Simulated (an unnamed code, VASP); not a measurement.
**Two plane-wave programs on AlGa3N4**

The input POSCAR:

```
AlGa3N4
1.0
    5.2160040049      0.0000000000      0.0000169307
    0.0000000000      3.2108655209      0.0000000000
   -0.0037497943      0.0000000000      5.3948396592
Al Ga N
1 3 4
Direct
    0.0005828853      0.5000000000      0.6672982354
    0.4991712869      0.5000000000      0.3350606988
    0.4992511917      0.0000000000      0.8314570704
    0.9998609984      0.0000000000      0.1661913851
    0.1194130440      0.5000000000      0.3406010344
    0.1173310426      0.0000000000      0.8259310373
    0.6202395499      0.0000000000      0.1661937141
    0.6317500112      0.5000000000      0.6672678245
```

The input INCAR.step1:

```
SYSTEM = AlGa3N4
PREC = Accurate ; ENCUT = 520
ISMEAR = 0 ; SIGMA = 0.05
LREAL = .FALSE. ; LASPH = .TRUE.
NELM = 80 ; NBANDS = 41
GGA = PE ; ALGO = Normal
EDIFF = 1E-4 ; LWAVE = .TRUE.
LCHARG = .FALSE.
```

The input INCAR.step2:

```
SYSTEM = AlGa3N4
PREC = Accurate ; ENCUT = 520
EDIFF = 1E-6 ; ISMEAR = 0
SIGMA = 0.05 ; LREAL = .FALSE.
LASPH = .TRUE. ; NELM = 80
ALGO = Normal ; ISIF = 2
LWAVE = .FALSE. ; LCHARG = .TRUE.
METAGGA = R2SCAN ; LMIXTAU = .TRUE.
LELF = .TRUE. ; LVHAR = .TRUE.
NBANDS = 41 ; ISTART = 1
```

File KPOINTS:

```
regular mesh
0
G
  6 8 4
  0 0 0
```

Input for the unnamed code:

```yaml
crystal:
  lattice:
    - [5.2160040049, 0.0, 1.69307e-05]
    - [0.0, 3.2108655209, 0.0]
    - [-0.0037497943, 0.0, 5.3948396592]
  atoms:
    - { symbol: Al, position: [0.0005828853, 0.5, 0.6672982354] }
    - { symbol: Ga, position: [0.4991712869, 0.5, 0.3350606988] }
    - { symbol: Ga, position: [0.4992511917, 0.0, 0.8314570704] }
    - { symbol: Ga, position: [0.9998609984, 0.0, 0.1661913851] }
    - { symbol: "N", position: [0.119413044, 0.5, 0.3406010344] }
    - { symbol: "N", position: [0.1173310426, 0.0, 0.8259310373] }
    - { symbol: "N", position: [0.6202395499, 0.0, 0.1661937141] }
    - { symbol: "N", position: [0.6317500112, 0.5, 0.6672678245] }
basis:
  ecutwfc: 500
kpoints:
  mp_grid: { grid: [6, 8, 4] }
hamiltonian:
  xc: r2scan
scf:
  occupations: { method: gaussian, width: 0.05 }
output:
  forces: true
  stress: true
  eigenvalues: true
```

Change from the starting cell: strain +0.015 along x and y, -0.015 along z, atoms carried along.

Alike in both runs: task single point; functional r2SCAN; k mesh 6 × 8 × 4; occupations gaussian, width 0.05 eV; no spin polarisation.

```csv
,VASP,unnamed code
version,VASP 6.6.1,unnamed code
potentials or method,"VASP PAW PBE potentials, release 64 (Al, Ga_d, N)","scalar-relativistic, plane waves, PAW"
plane-wave cutoff (eV),520,500
valence electrons in the cell,62,62
```

|  | VASP | unnamed code | unnamed code less VASP |
| --- | --- | --- | --- |
| gap on the k mesh at the Fermi level (eV) | 2.69 | 2.70 | +0.001 |
| least direct gap on the mesh (eV) | 2.69 | 2.70 | +0.001 |
| pressure (GPa) | -2.0 | -2.7 | -0.71 |
| traceless stress, the component that is largest in VASP (GPa) | 6.94 | 6.83 | -0.106 |
| rms of the force components (eV/Å) | 0.190 | 0.180 | -0.0105 |

VASP's potentials were made for PBE, not for r2SCAN. Atom by atom the forces differ by 0.030 eV/Å (rms over components).

Time and hardware:

- unnamed code: 6.5 s of wall time on 2 threads of an AMD EPYC 9R45 (Zen 5), started by `dft run input.yaml --threads 2 --pin off --max-ram 5120MiB --backend cpu --events-out ev --progress --plain --runs-dir out`.

Each run was timed once on a host shared with other jobs, which can slow it. A time includes anything else that the run computed. The unnamed code was a development build.
